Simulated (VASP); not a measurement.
Write the native input for VASP 6.6.1 that does the following.

```
Task                   : single point
Functional             : PBEsol
Potentials or basis    : VASP PAW PBE potentials, release 64 (Rb_sv, Cl, C, O)
Cutoff                 : 520 eV
k mesh                 : 2 × 2 × 1
Occupations            : gaussian, width 0.05 eV
Spin                   : no spin polarisation
Dipole correction      : no
Further INCAR settings : LREAL = Auto; ALGO = Normal; EDIFF = 1e-07; NBANDS = 87
```

The structure of Rb8CCl8O2 lies in POSCAR:

```
Rb8CCl8O2
1.0
    7.8719410000      0.0000000000      0.0000000000
    0.0000000000      7.8719410000      0.0000000000
    0.0000000000      0.0000000000     18.9039560000
Rb Cl C O
8 8 1 2
Direct
    0.0000000000      0.0000000000      0.0528990000
   -0.0002660965     -0.0396728281      0.2538462702
    0.0000000000      0.5000000000      0.0528990000
   -0.0045751853      0.4777088644      0.4035877277
    0.5000000000      0.0000000000      0.0528990000
    0.4998450211     -0.0213011762      0.2684568712
    0.5000000000      0.5000000000      0.0528990000
    0.5403845989      0.4911851241      0.2542568215
    0.2472023128      0.2531219057     -0.0372177638
    0.2702634916      0.2256924052      0.1593197170
    0.2516510229      0.7493123134      0.1191531507
    0.2554913574      0.7102786488      0.3307356972
    0.7506419780      0.2486783714      0.1187454948
    0.7586767599      0.2250592316      0.3320825481
    0.7473022976      0.7523509472      0.1237262733
    0.7560760043      0.7420541485      0.3436994610
    0.1012100345      0.9293012623      0.4500709774
    0.1275027551      1.0544268656      0.4185754458
    0.0735178621      0.8106908605      0.4853102008
```

These files were run (other wordings do the same):

INCAR

```
SYSTEM = Rb8CCl8O2
PREC     = Accurate       ! precision mode
ENCUT    = 520            ! plane-wave cutoff, eV
EDIFF    = 1E-7           ! SCF threshold, eV
ISMEAR   = 0              ! smearing method
SIGMA    = 0.05           ! smearing width, eV
LREAL    = Auto         
LASPH    = .TRUE.         ! aspherical terms in the spheres
NELM     = 80             ! most SCF steps
ALGO     = Normal         ! electronic algorithm
ISIF     = 2              ! what is computed and relaxed
LWAVE    = .FALSE.        ! write WAVECAR
LCHARG   = .FALSE.        ! write CHGCAR
GGA      = PS             ! functional
NBANDS   = 87             ! bands
```

KPOINTS

```
Automatic mesh
0
G
  2 2 1
  0 0 0
```

Potentials or basis: VASP PAW PBE potentials, release 64 (Rb_sv, Cl, C, O).

Launch:

```sh
$ cat potpaw_PBE.64/Rb_sv/POTCAR potpaw_PBE.64/Cl/POTCAR potpaw_PBE.64/C/POTCAR potpaw_PBE.64/O/POTCAR > POTCAR
$ mpirun -np 1 vasp_std > vasp.out
```

Results of the run:

```json
{"Largest force": "0.710 eV/Å", "Band gap on the k mesh": "3.10 eV"}
```

Caveat: there is no dipole correction, which matters where the two faces differ; the PAW data sets were made with another functional, which shifts forces and pressure a little.

Run time: 32 min on 1 thread of Intel Xeon 8259CL, with other jobs on the host, peak memory 1.1 GiB.
